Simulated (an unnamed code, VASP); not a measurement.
## Cd: VASP beside the unnamed code

```
Cd
1.0
     3.09307    0.00000    0.00000
    -1.54653    2.67868    0.00000
     0.00000    0.00000   10.43074
Cd
4
Direct
  0.66667 0.33333 0.75000
  0.00000 0.00000 0.50000
  0.33333 0.66667 0.25000
  0.00000 0.00000 0.00000
```

Alike in both runs: task single point; functional PBE; k mesh 10 × 10 × 3; occupations fermi-dirac, width 0.05 eV; no spin polarisation.

|  | VASP | unnamed code |
| --- | --- | --- |
| version | VASP 6.6.1 | unnamed code |
| potentials or method | VASP PAW PBE potentials, release 64 (Cd) | unnamed-code PAW |
| plane-wave cutoff (eV) | 520 | 420 |
| valence electrons in the cell | 48 | 80 |

```tsv
	VASP	unnamed code	unnamed code less VASP
gap on the k mesh at the Fermi level (eV)	none	none	-
pressure (GPa)	3.0	2.7	-0.30
traceless stress, the component that is largest in VASP (GPa)	-0.11	-0.10	+0.012
```

A gap of «none» marks a metal or a gap that the smearing closes. With one functional, cell and mesh, what is left measures potentials, basis and numerics. VASP's potentials hold 48 valence electrons a cell and the unnamed code's 80, so a difference there can come from the potentials and not from the codes.

How long it took:

- unnamed code: 2 s of wall time on 2 threads of an Arm Neoverse V2, started by `dft run input.yaml --threads 2 --pin off --max-ram 5120MiB --backend cpu --events-out ev --progress --plain --runs-dir out`.

Each run was timed once on a shared host, so it is rough. A run may also have computed things that aren't shown. The unnamed code was a development build.
